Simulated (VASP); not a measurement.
Set up this calculation in VASP 6.6.1, as the native input.

| Property | Result |
| --- | --- |
| Task | single point |
| Functional | PBE |
| Potentials or basis | VASP PAW PBE potentials, release 64 (Nb_sv, Sb, F) |
| Cutoff | 600 eV |
| k mesh | 3 × 3 × 3 |
| Occupations | gaussian, width 0.15 eV |
| Spin | no spin polarisation |
| Dipole correction | no |
| Further INCAR settings | ALGO = Normal; EDIFF = 1e-06; NBANDS = 33 |

The structure of Nb2Sb3F lies in POSCAR:

```
Nb2Sb3F
1.0
   -2.6071156815      2.6071156815      5.4133805286
    2.6071156815     -2.6071156815      5.4133805286
    2.6071156815      2.6071156815     -5.4133805286
Nb Sb F
2 3 1
Direct
    0.5000000000      0.0000000000      0.5000000000
    0.0000000000      0.5000000000      0.5000000000
    0.7830464035      0.7830464035      0.0000000000
    0.2169535965      0.2169535965      0.0000000000
    0.5000000000      0.5000000000      0.0000000000
    0.0000000000      0.0000000000      0.0000000000
```

The cell was generated, and may not be a known phase.

These files were run (other wordings do the same):

INCAR

```
PREC = Accurate
ENCUT = 600
EDIFF = 1E-6
ISMEAR = 0
SIGMA = 0.15
LREAL = False
LASPH = True
NELM = 120
ALGO = Normal
ISIF = 2
LWAVE = False
LCHARG = False
GGA = PE
NBANDS = 33
GGA_COMPAT = False
```

KPOINTS

```
Automatic mesh
0
Gamma
  3 3 3
```

Potentials or basis: VASP PAW PBE potentials, release 64 (Nb_sv, Sb, F).

Command:

```bash
$ cat potpaw_PBE.64/Nb_sv/POTCAR potpaw_PBE.64/Sb/POTCAR potpaw_PBE.64/F/POTCAR > POTCAR
$ mpirun -np 1 vasp_std > vasp.out
```

Results of the run:

```json
{"Pressure": "0.2 GPa", "Largest force": "0.071 eV/Å", "Band gap on the k mesh": "zero (bands 24 and 25 overlap by 0.41 eV)"}
```

Caveat: the k points lie up to 0.45 Å⁻¹ apart; spin-orbit coupling is left out, which moves the levels of the heavy elements.

It took 2.3 min on 1 thread of Intel Xeon 8481C, with other jobs on the host, peak memory 0.38 GiB.
